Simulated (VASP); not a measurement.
# Nb (Fd-3m) in VASP: a series of runs

The runs below take Nb through electric field gradients, single point, with PBE.

Everything below comes from runs of VASP 6.6.1. Logs are shortened: lines on timing, memory, paths and dates and some standing lists are left out, and cuts for length are marked.

### 1 The cell of the first run

The structure is cubic, space group Fd-3m (No. 227). The conventional cell has a = 5.793 Å, b = 5.793 Å, c = 5.793 Å, α = 90.00°, β = 90.00°, γ = 90.00°. Within 3.3 Å of Nb (site symmetry -43m) lie 4 Nb at 2.51 Å.

This isn't the form of Nb at room conditions, which is bcc.

### 2 Electric field gradients, PBE (24.30 Å³/atom)

The input, INCAR:

```
SYSTEM = Nb
ALGO     = Normal         ! electronic algorithm
EDIFF    = 1E-8           ! SCF threshold, eV
ENCUT    = 520            ! plane-wave cutoff, eV
GGA      = PE             ! functional
ISIF     = 2              ! what is computed and relaxed
ISMEAR   = -1             ! smearing method
LASPH    = .True.         ! aspherical terms in the spheres
LCHARG   = .False.        ! write CHGCAR
LEFG     = .True.       
LREAL    = .False.        ! projectors in reciprocal space
LWAVE    = .False.        ! write WAVECAR
NBANDS   = 20             ! bands
NELM     = 80             ! most SCF steps
PREC     = Accurate       ! precision mode
SIGMA    = 0.08           ! smearing width, eV
```

The input, KPOINTS:

```
k-points
0
Gamma
  11 11 11
  0 0 0
```

The input, POSCAR:

```
Nb
1.0
    0.0000000000      2.8964859725      2.8964859725
    2.8964859725      0.0000000000      2.8964859725
    2.8964859725      2.8964859725      0.0000000000
Nb
2
Direct
    0.0000000000      0.0000000000      0.0000000000
    0.2500000000      0.2500000000      0.2500000000
```

Potentials or basis: VASP PAW PBE potentials, release 64 (Nb_sv).

Started as:

```sh
cat potpaw_PBE.64/Nb_sv/POTCAR > POTCAR
mpirun -np 1 vasp_std > vasp.out
```

OUTCAR:

```text
SYSTEM = Nb
   EDIFF = 1E-8
   ENCUT = 520
   GGA = PE
   ISIF = 2
   ISMEAR = -1
   LASPH = .True.
   LREAL = .False.
   NELM = 80
   PREC = Accurate

 ion  position               nearest neighbor table
   1  0.000  0.000  0.000-   2 2.51   2 2.51   2 2.51   2 2.51
   2  0.250  0.250  0.250-   1 2.51   1 2.51   1 2.51   1 2.51

  LATTYP: Found a face centered cubic cell.
 ALAT       =     5.7929719450

  Lattice vectors:

 A1 = (   0.0000000000,   2.8964859725,   2.8964859725)
 A2 = (   2.8964859725,   0.0000000000,   2.8964859725)
 A3 = (   2.8964859725,   2.8964859725,   0.0000000000)

Analysis of symmetry for initial positions (statically):
=====================================================================
 Subroutine PRICEL returns:
 Original cell was already a primitive cell.

 Routine SETGRP: Setting up the symmetry group for a
 face centered cubic supercell.

 Subroutine GETGRP returns: Found 48 space group operations
 (whereof 24 operations were pure point group operations)
 out of a pool of 48 trial point group operations.

The static configuration has the point symmetry T_d .
 The point group associated with its full space group is O_h .

Analysis of symmetry for dynamics (positions and initial velocities):
=====================================================================
 Subroutine PRICEL returns:
 Original cell was already a primitive cell.

 Routine SETGRP: Setting up the symmetry group for a
 face centered cubic supercell.

 Subroutine GETGRP returns: Found 48 space group operations
 (whereof 24 operations were pure point group operations)
 out of a pool of 48 trial point group operations.

The dynamic configuration has the point symmetry T_d .
 The point group associated with its full space group is O_h .

 Subroutine INISYM returns: Found 48 space group operations
 (whereof 24 operations are pure point group operations),
 and found     1 'primitive' translations

----------------------------------------------------------------------------------------

                                     Primitive cell

  volume of cell :      48.6009

  direct lattice vectors                    reciprocal lattice vectors
     0.000000000  2.896485972  2.896485972    -0.172622966  0.172622966  0.172622966
     2.896485972  0.000000000  2.896485972     0.172622966 -0.172622966  0.172622966
     2.896485972  2.896485972  0.000000000     0.172622966  0.172622966 -0.172622966

  length of vectors
     4.096249746  4.096249746  4.096249746     0.298991748  0.298991748  0.298991748

  position of ions in fractional coordinates (direct lattice)
     0.000000000  0.000000000  0.000000000
     0.250000000  0.250000000  0.250000000

  ion indices of the primitive-cell ions
   primitive index   ion index
                 1           1
                 2           2

----------------------------------------------------------------------------------------

 KPOINTS: k-points

Automatic generation of k-mesh.
 Grid dimensions read from file:
 generate k-points for:   11   11   11

 Generating k-lattice:

  Cartesian coordinates                     Fractional coordinates (reciprocal lattice)
    -0.015692997  0.015692997  0.015692997     0.090909091  0.000000000  0.000000000
     0.015692997 -0.015692997  0.015692997     0.000000000  0.090909091  0.000000000
     0.015692997  0.015692997 -0.015692997     0.000000000  0.000000000  0.090909091

  Length of vectors
     0.027181068  0.027181068  0.027181068

  Shift w.r.t. Gamma in fractional coordinates (k-lattice)
     0.000000000  0.000000000  0.000000000

 Subroutine IBZKPT returns following result:
 ===========================================

 Found     56 irreducible k-points:

 Following reciprocal coordinates:
            Coordinates               Weight
  0.000000  0.000000  0.000000      1.000000
  0.090909  0.000000  0.000000      8.000000
  0.181818  0.000000  0.000000      8.000000
  0.272727  0.000000  0.000000      8.000000
  0.363636  0.000000  0.000000      8.000000
  0.454545  0.000000  0.000000      8.000000
[... 16 lines left out ...]
 -0.272727  0.181818  0.000000     24.000000
 -0.181818  0.181818  0.000000     12.000000
 [... further k-points ...]
   k-points           NKPTS =     56   k-points in BZ     NKDIM =     56   number of bands    NBANDS=     20
   number of dos      NEDOS =    301   number of ions     NIONS =      2
   total plane-waves  NPLWV =  27000
   dimension x,y,z NGX =    30 NGY =   30 NGZ =   30
   dimension x,y,z NGXF=    60 NGYF=   60 NGZF=   60
   ions per type =               2
   NGX,Y,Z   is equivalent  to a cutoff of  12.18, 12.18, 12.18 a.u.
   NGXF,Y,Z  is equivalent  to a cutoff of  24.35, 24.35, 24.35 a.u.
 SYSTEM =  Nb
   PREC   = accura    normal or accurate (medium, high low for compatibility)
   ISTART =      0    job   : 0-new  1-cont  2-samecut
   ICHARG =      2    charge: 1-file 2-atom 10-const
   ISPIN  =      1    spin polarized calculation?
   LNONCOLLINEAR =      F non collinear calculations
   LSORBIT =      F    spin-orbit coupling
   LASPH  =      T    aspherical Exc in radial PAW
   ENCUT  =  520.0 eV  38.22 Ry    6.18 a.u.   7.62  7.62  7.62*2*pi/ulx,y,z
   NELM   =     80;   NELMIN=  2; NELMDL= -5     # of ELM steps
   EDIFF  = 0.1E-07   stopping-criterion for ELM
   LREAL  =      F    real-space projection
   EDIFFG = 0.1E-06   stopping-criterion for IOM
   NSW    =      0    number of steps for IOM
   IBRION =     -1    ionic relax: 0-MD 1-quasi-New 2-CG
   NFREE  =      0    steps in history (QN), initial steepest desc. (CG)
   ISIF   =      2    stress and relaxation
   ISYM   =      2    0-nonsym 1-usesym 2-fastsym
   POTIM  = 0.5000    time-step for ionic-motion
   TEBEG  =    0.0;   TEEND  =   0.0 temperature during run
   PSTRESS=    0.0 pullay stress
   NELECT =      26.0000    total number of electrons
   NUPDOWN=      -1.0000    fix difference up-down
   EMIN   =  10.00;   EMAX   =-10.00  energy-range for DOS
   EFERMI =   0.00;   METHOD = LEGACY
   ISMEAR =    -1;   SIGMA  =   0.08  broadening in eV -4-tet -1-fermi 0-gaus
   EFERMI_NEDOS =   21; number of points for ismear=-14 and -15
   IALGO  =     38    algorithm
   IMIX   =      4    mixing-type and parameters
     AMIX     =   0.40;   BMIX     =  1.00
     AMIX_MAG =   1.60;   BMIX_MAG =  1.00
  volume/ion in A,a.u.               =      24.30       163.99
  Fermi-wavevector in a.u.,A,eV,Ry     =   1.328978  2.511405 24.030379  1.766183
  Thomas-Fermi vector in A             =   2.458175
   LORBIT       =      0    0 simple, 1 ext, 2 COOP (PROOUT), +10 PAW based schemes
   GGA     = PE    functional components
   LHFCALC =     F    Hartree Fock is set to
   AEXX    =    0.0000 exact exchange contribution
   IVDW    =     0    specifies the selected vdW correction
   LEPSILON=     F    determine dielectric tensor
   LRPA    =     F    only Hartree local field effects (RPA)
 non-spin polarized calculation
  energy-cutoff  :      520.00
  volume of cell :       48.60
 maximum number of plane-waves:      1363
   NGX = 15   NGY = 15   NGZ = 15

 number of electron      26.0000004 magnetization

 Free energy of the ion-electron system (eV)
  ---------------------------------------------------
  ext. energy  EPLUGINS =         0.00000000
  ---------------------------------------------------
  free energy    TOTEN  =       -15.34704678 eV

  energy without entropy =      -15.28003856  energy(sigma->0) =      -15.31354267

 E-fermi :   7.3489     XC(G=0): -10.5974

 val. band max:        7.3400523141   @ k =  -0.4545   0.1818   0.0909
 cond. band min:       7.3665625804   @ k =   0.3636   0.2727   0.0909
 fundamental gap:      0.0265102663
 Fermi energy:         7.3488603121

 k-point     1 :       0.0000    0.0000    0.0000
  band No.  band energies     occupation
      1     -47.1942      2.00000
      2     -46.3618      2.00000
      3     -23.6293      2.00000
      4     -23.6293      2.00000
      5     -23.6293      2.00000
      6     -22.3392      2.00000
[... 12 lines left out ...]
     19      12.9068      0.00000
     20      18.0485      0.00000

 k-point     2 :       0.0909    0.0000    0.0000
  band No.  band energies     occupation
      1     -47.1821      2.00000
      2     -46.3749      2.00000
      3     -23.6432      2.00000
      4     -23.6432      2.00000
      5     -23.6292      2.00000
      6     -22.3387      2.00000
[... 12 lines left out ...]
     19      12.8799      0.00000
     20      17.5070      0.00000

 k-point     3 :       0.1818    0.0000    0.0000
  band No.  band energies     occupation
      1     -47.1477      2.00000
      2     -46.4123      2.00000
      3     -23.6789      2.00000
      4     -23.6789      2.00000
      5     -23.6299      2.00000
      6     -22.3366      2.00000
[... 12 lines left out ...]
     19      12.7897      0.00000
     20      17.0640      0.00000

 k-point     4 :       0.2727    0.0000    0.0000
  band No.  band energies     occupation
      1     -47.0964      2.00000
      2     -46.4674      2.00000
      3     -23.7229      2.00000
      4     -23.7229      2.00000
      5     -23.6324      2.00000
      6     -22.3317      2.00000
[... 12 lines left out ...]
     19      12.6120      0.00000
     20      16.0275      0.00000

 k-point     5 :       0.3636    0.0000    0.0000
  band No.  band energies     occupation
      1     -47.0397      2.00000
      2     -46.5276      2.00000
      3     -23.7608      2.00000
      4     -23.7608      2.00000
      5     -23.6362      2.00000
      6     -22.3253      2.00000
[... 12 lines left out ...]
     19      12.3313      0.00000
     20      14.1155      0.00000
[... 353 lines left out ...]
      6     -22.5410      2.00000
[... 12 lines left out ...]
     19      12.2006      0.00000
     20      12.6883      0.00000

 k-point    22 :      -0.3636    0.1818    0.0000
  band No.  band energies     occupation
      1     -46.9689      2.00000
      2     -46.6017      2.00000
      3     -23.9168      2.00000
      4     -23.8044      2.00000
      5     -23.4370      2.00000
      6     -22.5169      2.00000
[... 12 lines left out ...]
     19      12.7558      0.00000
     20      13.2424      0.00000

 k-point    23 :      -0.2727    0.1818    0.0000
  band No.  band energies     occupation
      1     -47.0206      2.00000
      2     -46.5478      2.00000
      3     -23.8846      2.00000
      4     -23.7642      2.00000
      5     -23.4816      2.00000
      6     -22.4748      2.00000
[... 12 lines left out ...]
     19      13.0649      0.00000
     20      14.7516      0.00000

 k-point    24 :      -0.1818    0.1818    0.0000
  band No.  band energies     occupation
      1     -47.0769      2.00000
      2     -46.4882      2.00000
      3     -23.8247      2.00000
      4     -23.7205      2.00000
      5     -23.5378      2.00000
      6     -22.4232      2.00000
[... 12 lines left out ...]
     19      13.1400      0.00000
     20      16.6028      0.00000

 [... further k-points ...]

------------------------ aborting loop because EDIFF is reached ----------------------------------------

  FORCE on cell =-STRESS in cart. coord.  units (eV):
  Direction    XX          YY          ZZ          XY          YZ          ZX
  --------------------------------------------------------------------------------------
  -------------------------------------------------------------------------------------
  Total        1.3796396      1.3796396      1.3796396      0.0000000      0.0000000      0.0000000
  in kB       45.4812025     45.4812025     45.4812025      0.0000000      0.0000000      0.0000000
  external PRESSURE =      45.4812025 kB  Pullay stress =       0.0000000 kB

 VOLUME and BASIS-vectors are now :
 -----------------------------------------------------------------------------
  energy-cutoff  :      520.00
  volume of cell :       48.60
      direct lattice vectors                 reciprocal lattice vectors
     0.000000000  2.896485972  2.896485972    -0.172622966  0.172622966  0.172622966
     2.896485972  0.000000000  2.896485972     0.172622966 -0.172622966  0.172622966
     2.896485972  2.896485972  0.000000000     0.172622966  0.172622966 -0.172622966

 POSITION                                       TOTAL-FORCE (eV/Angst)
 -----------------------------------------------------------------------------------
      0.00000      0.00000      0.00000        -0.000000     -0.000000     -0.000000
      1.44824      1.44824      1.44824         0.000000      0.000000      0.000000
 -----------------------------------------------------------------------------------
    total drift:                                0.000000     -0.000000      0.000000

  FREE ENERGIE OF THE ION-ELECTRON SYSTEM (eV)
  ---------------------------------------------------
  free  energy   TOTEN  =       -15.3470467792 eV

  energy  without entropy=      -15.2800385612  energy(sigma->0) =      -15.31354267

 Electric field gradients (V/A^2)
---------------------------------------------------------------------
 ion       V_xx      V_yy      V_zz      V_xy      V_xz      V_yz
---------------------------------------------------------------------
   1      -0.000     0.000     0.000    -0.000    -0.000    -0.000
   2      -0.000     0.000     0.000    -0.000    -0.000    -0.000
---------------------------------------------------------------------

 Electric field gradients after diagonalization (V/A^2)
 (convention: |V_zz| > |V_xx| > |V_yy|)
----------------------------------------------------------------------
 ion       V_xx      V_yy      V_zz     asymmetry (V_yy - V_xx)/ V_zz
----------------------------------------------------------------------
   1       0.000     0.000    -0.001       0.000
   2       0.000     0.000    -0.001       0.000
----------------------------------------------------------------------

           NMR quadrupolar parameters

 Cq : quadrupolar parameter    Cq=e*Q*V_zz/h
 eta: asymmetry parameters     (V_yy - V_xx)/ V_zz
 Q  : nuclear electric quadrupole moment in mb (millibarn)
----------------------------------------------------------------------
 ion       Cq(MHz)       eta       Q (mb)
----------------------------------------------------------------------
   1      -0.000       0.000       1.000
   2      -0.000       0.000       1.000
----------------------------------------------------------------------
```

Wall time 1.8 min (1 thread of Intel Xeon 8259CL, shared host); peak memory 0.19 GiB.

What came out:

```yaml
Free_energy: -15.3470 eV
Pressure: 4.5 GPa
Band_gap_on_the_k_mesh: zero (bands 13 and 14 overlap by 1.30 eV)
Largest_electric_field_gradient_by_atom: under 0.05 V/Å² on every atom
```

Levels at points of the mesh, in eV from the Fermi level:
```csv
k point,band 9,band 10,band 11,band 12,band 13,band 14,band 15,band 16,band 17,band 18
"(0.00, 0.00, 0.00)",-4.55,-1.63,-1.63,-0.57,-0.57,-0.57,2.01,2.01,2.01,5.56
```

Caveat: the cell stands under pressure.

(Part 1 of 2 ends here.)

The gap in the log of VASP goes by the Fermi energy; the results here count the filled bands.